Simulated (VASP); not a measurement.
# Yb (Fm-3m) in VASP: further runs

Aim: see how the results for Yb move with the level of theory and the settings. Levels: PBE, LDA. Tasks: single point.

Everything below comes from runs of VASP 6.6.1. Logs are shortened: lines on timing, memory, paths and dates and some standing lists are left out, and cuts for length are marked.

### Step 1. The cell of the first run

The structure is cubic, space group Fm-3m (No. 225). The conventional cell has a = 5.223 Å, b = 5.223 Å, c = 5.223 Å, α = 90.00°, β = 90.00°, γ = 90.00°. Yb (site symmetry m-3m) has 12 Yb at 3.69 Å within 4.9 Å.

### Step 2. Single point, PBE

Contents of INCAR:

```
PREC = Accurate
ENCUT = 520
EDIFF = 1E-6
ISMEAR = -1
SIGMA = 0.05
LREAL = F
LASPH = T
NELM = 60
ALGO = Normal
ISIF = 2
LWAVE = F
LCHARG = F
GGA = PE
NBANDS = 18
```

Contents of KPOINTS:

```
Automatic mesh
0
Gamma
  13 13 13
```

Contents of POSCAR:

```
Yb
1.0
    0.0000000000      2.6112793414      2.6112793414
    2.6112793414      0.0000000000      2.6112793414
    2.6112793414      2.6112793414      0.0000000000
Yb
1
Direct
    0.0000000000      0.0000000000      0.0000000000
```

Potentials or basis: VASP PAW PBE potentials, release 64 (Yb).

On the command line:

```console
cat potpaw_PBE.64/Yb/POTCAR > POTCAR
mpirun -np 1 vasp_std > vasp.out
```

OUTCAR:

```text
PREC = Accurate
   ENCUT = 520
   EDIFF = 1E-6
   ISMEAR = -1
   LREAL = F
   LASPH = T
   NELM = 60
   ISIF = 2
   GGA = PE

 ion  position               nearest neighbor table
   1  0.000  0.000  0.000-

  LATTYP: Found a face centered cubic cell.
 ALAT       =     5.2225586828

  Lattice vectors:

 A1 = (   0.0000000000,   2.6112793414,   2.6112793414)
 A2 = (   2.6112793414,   0.0000000000,   2.6112793414)
 A3 = (   2.6112793414,   2.6112793414,   0.0000000000)

Analysis of symmetry for initial positions (statically):
=====================================================================
 Subroutine PRICEL returns:
 Original cell was already a primitive cell.

 Routine SETGRP: Setting up the symmetry group for a
 face centered cubic supercell.

 Subroutine GETGRP returns: Found 48 space group operations
 (whereof 48 operations were pure point group operations)
 out of a pool of 48 trial point group operations.

The static configuration has the point symmetry O_h .

Analysis of symmetry for dynamics (positions and initial velocities):
=====================================================================
 Subroutine PRICEL returns:
 Original cell was already a primitive cell.

 Routine SETGRP: Setting up the symmetry group for a
 face centered cubic supercell.

 Subroutine GETGRP returns: Found 48 space group operations
 (whereof 48 operations were pure point group operations)
 out of a pool of 48 trial point group operations.

The dynamic configuration has the point symmetry O_h .

 Subroutine INISYM returns: Found 48 space group operations
 (whereof 48 operations are pure point group operations),
 and found     1 'primitive' translations

----------------------------------------------------------------------------------------

                                     Primitive cell

  volume of cell :      35.6115

  direct lattice vectors                    reciprocal lattice vectors
     0.000000000  2.611279341  2.611279341    -0.191477025  0.191477025  0.191477025
     2.611279341  0.000000000  2.611279341     0.191477025 -0.191477025  0.191477025
     2.611279341  2.611279341  0.000000000     0.191477025  0.191477025 -0.191477025

  length of vectors
     3.692906660  3.692906660  3.692906660     0.331647936  0.331647936  0.331647936

  position of ions in fractional coordinates (direct lattice)
     0.000000000  0.000000000  0.000000000

  ion indices of the primitive-cell ions
   primitive index   ion index
                 1           1

----------------------------------------------------------------------------------------

 KPOINTS: Automatic mesh

Automatic generation of k-mesh.
 Grid dimensions read from file:
 generate k-points for:   13   13   13

 Generating k-lattice:

  Cartesian coordinates                     Fractional coordinates (reciprocal lattice)
    -0.014729002  0.014729002  0.014729002     0.076923077  0.000000000  0.000000000
     0.014729002 -0.014729002  0.014729002     0.000000000  0.076923077  0.000000000
     0.014729002  0.014729002 -0.014729002     0.000000000  0.000000000  0.076923077

  Length of vectors
     0.025511380  0.025511380  0.025511380

  Shift w.r.t. Gamma in fractional coordinates (k-lattice)
     0.000000000  0.000000000  0.000000000

 Subroutine IBZKPT returns following result:
 ===========================================

 Found     84 irreducible k-points:

 Following reciprocal coordinates:
            Coordinates               Weight
  0.000000  0.000000  0.000000      1.000000
  0.076923  0.000000  0.000000      8.000000
  0.153846  0.000000  0.000000      8.000000
  0.230769  0.000000  0.000000      8.000000
  0.307692  0.000000  0.000000      8.000000
  0.384615  0.000000  0.000000      8.000000
[... 16 lines left out ...]
  0.384615  0.153846  0.000000     24.000000
  0.461538  0.153846  0.000000     24.000000
 [... further k-points ...]
   k-points           NKPTS =     84   k-points in BZ     NKDIM =     84   number of bands    NBANDS=     18
   number of dos      NEDOS =    301   number of ions     NIONS =      1
   total plane-waves  NPLWV =  21952
   dimension x,y,z NGX =    28 NGY =   28 NGZ =   28
   dimension x,y,z NGXF=    56 NGYF=   56 NGZF=   56
   ions per type =               1
   NGX,Y,Z   is equivalent  to a cutoff of  12.60, 12.60, 12.60 a.u.
   NGXF,Y,Z  is equivalent  to a cutoff of  25.21, 25.21, 25.21 a.u.
 SYSTEM =  unknown system
   PREC   = accura    normal or accurate (medium, high low for compatibility)
   ISTART =      0    job   : 0-new  1-cont  2-samecut
   ICHARG =      2    charge: 1-file 2-atom 10-const
   ISPIN  =      1    spin polarized calculation?
   LNONCOLLINEAR =      F non collinear calculations
   LSORBIT =      F    spin-orbit coupling
   LASPH  =      T    aspherical Exc in radial PAW
   ENCUT  =  520.0 eV  38.22 Ry    6.18 a.u.   6.87  6.87  6.87*2*pi/ulx,y,z
   NELM   =     60;   NELMIN=  2; NELMDL= -5     # of ELM steps
   EDIFF  = 0.1E-05   stopping-criterion for ELM
   LREAL  =      F    real-space projection
   EDIFFG = 0.1E-04   stopping-criterion for IOM
   NSW    =      0    number of steps for IOM
   IBRION =     -1    ionic relax: 0-MD 1-quasi-New 2-CG
   NFREE  =      0    steps in history (QN), initial steepest desc. (CG)
   ISIF   =      2    stress and relaxation
   ISYM   =      2    0-nonsym 1-usesym 2-fastsym
   POTIM  = 0.5000    time-step for ionic-motion
   TEBEG  =    0.0;   TEEND  =   0.0 temperature during run
   PSTRESS=    0.0 pullay stress
   NELECT =      24.0000    total number of electrons
   NUPDOWN=      -1.0000    fix difference up-down
   EMIN   =  10.00;   EMAX   =-10.00  energy-range for DOS
   EFERMI =   0.00;   METHOD = LEGACY
   ISMEAR =    -1;   SIGMA  =   0.05  broadening in eV -4-tet -1-fermi 0-gaus
   EFERMI_NEDOS =   21; number of points for ismear=-14 and -15
   IALGO  =     38    algorithm
   IMIX   =      4    mixing-type and parameters
     AMIX     =   0.40;   BMIX     =  1.00
     AMIX_MAG =   1.60;   BMIX_MAG =  1.00
  volume/ion in A,a.u.               =      35.61       240.32
  Fermi-wavevector in a.u.,A,eV,Ry     =   1.435319  2.712361 28.029934  2.060142
  Thomas-Fermi vector in A             =   2.554631
   LORBIT       =      0    0 simple, 1 ext, 2 COOP (PROOUT), +10 PAW based schemes
   GGA     = PE    functional components
   LHFCALC =     F    Hartree Fock is set to
   AEXX    =    0.0000 exact exchange contribution
   IVDW    =     0    specifies the selected vdW correction
   LEPSILON=     F    determine dielectric tensor
   LRPA    =     F    only Hartree local field effects (RPA)
 non-spin polarized calculation
  energy-cutoff  :      520.00
  volume of cell :       35.61
 maximum number of plane-waves:       972
   NGX = 13   NGY = 13   NGZ = 13

 number of electron      24.0000013 magnetization

 Free energy of the ion-electron system (eV)
  ---------------------------------------------------
  ext. energy  EPLUGINS =         0.00000000
  ---------------------------------------------------
  free energy    TOTEN  =        -3.57198995 eV

  energy without entropy =       -3.55960349  energy(sigma->0) =       -3.56579672

 E-fermi :   1.6387     XC(G=0):  -9.4816

 val. band max:        1.6108527646   @ k =  -0.3077   0.3846   0.1538
 cond. band min:       1.6473610234   @ k =  -0.3846   0.3077   0.0769
 fundamental gap:      0.0365082588
 Fermi energy:         1.6386786151

 k-point     1 :       0.0000    0.0000    0.0000
  band No.  band energies     occupation
      1     -50.1030      2.00000
      2     -22.2853      2.00000
      3     -22.2853      2.00000
      4     -22.2853      2.00000
      5      -3.5739      2.00000
      6       1.1405      1.99991
[... 10 lines left out ...]
     17       6.6281      0.00000
     18      11.1635      0.00000

 k-point     2 :       0.0769    0.0000    0.0000
  band No.  band energies     occupation
      1     -50.1020      2.00000
      2     -22.3061      2.00000
      3     -22.2880      2.00000
      4     -22.2880      2.00000
      5      -3.4350      2.00000
      6       1.1418      1.99990
[... 10 lines left out ...]
     17       6.5403      0.00000
     18      11.5006      0.00000

 k-point     3 :       0.1538    0.0000    0.0000
  band No.  band energies     occupation
      1     -50.0992      2.00000
      2     -22.3633      2.00000
      3     -22.2956      2.00000
      4     -22.2956      2.00000
      5      -3.0320      2.00000
      6       1.1463      1.99989
[... 10 lines left out ...]
     17       6.3972      0.00000
     18      11.8330      0.00000

 k-point     4 :       0.2308    0.0000    0.0000
  band No.  band energies     occupation
      1     -50.0954      2.00000
      2     -22.4426      2.00000
      3     -22.3063      2.00000
      4     -22.3063      2.00000
      5      -2.4077      2.00000
      6       1.1549      1.99987
[... 10 lines left out ...]
     17       6.4926      0.00000
     18      10.9465      0.00000

 k-point     5 :       0.3077    0.0000    0.0000
  band No.  band energies     occupation
      1     -50.0913      2.00000
      2     -22.5252      2.00000
      3     -22.3176      2.00000
      4     -22.3176      2.00000
      5      -1.6410      2.00000
      6       1.1674      1.99984
[... 10 lines left out ...]
     17       6.9631      0.00000
     18      10.1679      0.00000

 k-point     6 :       0.3846    0.0000    0.0000
  band No.  band energies     occupation
      1     -50.0879      2.00000
      2     -22.5925      2.00000
      3     -22.3270      2.00000
      4     -22.3270      2.00000
      5      -0.8676      2.00000
      6       1.1756      1.99981
[... 307 lines left out ...]
 k-point    21 :       0.2308    0.1538    0.0000
  band No.  band energies     occupation
      1     -50.0951      2.00000
      2     -22.4123      2.00000
      3     -22.3263      2.00000
      4     -22.3237      2.00000
      5      -2.3885      2.00000
      6       1.1552      1.99987
[... 10 lines left out ...]
     17       7.0784      0.00000
     18      12.4750      0.00000

 k-point    22 :       0.3077    0.1538    0.0000
  band No.  band energies     occupation
      1     -50.0915      2.00000
      2     -22.4801      2.00000
      3     -22.3388      2.00000
      4     -22.3370      2.00000
      5      -1.7288      2.00000
      6       1.1669      1.99984
[... 10 lines left out ...]
     17       7.4046      0.00000
     18      11.4219      0.00000

 k-point    23 :       0.3846    0.1538    0.0000
  band No.  band energies     occupation
      1     -50.0879      2.00000
      2     -22.5444      2.00000
      3     -22.3539      2.00000
      4     -22.3478      2.00000
      5      -0.9537      2.00000
      6       1.1806      1.99979
[... 10 lines left out ...]
     17       7.9044      0.00000
     18      10.2155      0.00000

 k-point    24 :       0.4615    0.1538    0.0000
  band No.  band energies     occupation
      1     -50.0853      2.00000
      2     -22.5907      2.00000
      3     -22.3710      2.00000
      4     -22.3510      2.00000
      5      -0.2039      2.00000
      6       1.1792      1.99980
[... 10 lines left out ...]
     17       8.2640      0.00000
     18       9.1642      0.00000

 [... further k-points ...]

------------------------ aborting loop because EDIFF is reached ----------------------------------------

  FORCE on cell =-STRESS in cart. coord.  units (eV):
  Direction    XX          YY          ZZ          XY          YZ          ZX
  --------------------------------------------------------------------------------------
  -------------------------------------------------------------------------------------
  Total       -0.0187460     -0.0187460     -0.0187460     -0.0000000      0.0000000     -0.0000000
  in kB       -0.8433900     -0.8433900     -0.8433900     -0.0000000      0.0000000     -0.0000000
  external PRESSURE =      -0.8433900 kB  Pullay stress =       0.0000000 kB

 VOLUME and BASIS-vectors are now :
 -----------------------------------------------------------------------------
  energy-cutoff  :      520.00
  volume of cell :       35.61
      direct lattice vectors                 reciprocal lattice vectors
     0.000000000  2.611279341  2.611279341    -0.191477025  0.191477025  0.191477025
     2.611279341  0.000000000  2.611279341     0.191477025 -0.191477025  0.191477025
     2.611279341  2.611279341  0.000000000     0.191477025  0.191477025 -0.191477025

 POSITION                                       TOTAL-FORCE (eV/Angst)
 -----------------------------------------------------------------------------------
      0.00000      0.00000      0.00000         0.000000      0.000000      0.000000
 -----------------------------------------------------------------------------------
    total drift:                               -0.000000     -0.000000     -0.000000

  FREE ENERGIE OF THE ION-ELECTRON SYSTEM (eV)
  ---------------------------------------------------
  free  energy   TOTEN  =        -3.5719899477 eV

  energy  without entropy=       -3.5596034949  energy(sigma->0) =       -3.56579672
```

It took 77 s on 1 thread of Intel Xeon Platinum 8488C (Sapphire Rapids), shared host; peak memory 0.21 GiB.

Results:

```
Free energy : -3.5720 eV
Pressure    : -0.1 GPa
```

Levels at points of the mesh, in eV from the Fermi level:
```
           k point  band 9  band 10  band 11  band 12  band 13  band 14  band 15  band 16
(0.00, 0.00, 0.00)   -0.40    -0.30    -0.30    -0.30     2.84     2.84     2.84     4.99
```

Caveat: spin-orbit coupling is left out, which moves the levels of the heavy elements. Spin polarisation is off, so any magnetic state and its effect on volume and gap are missing.

[end of part 1 of 2]
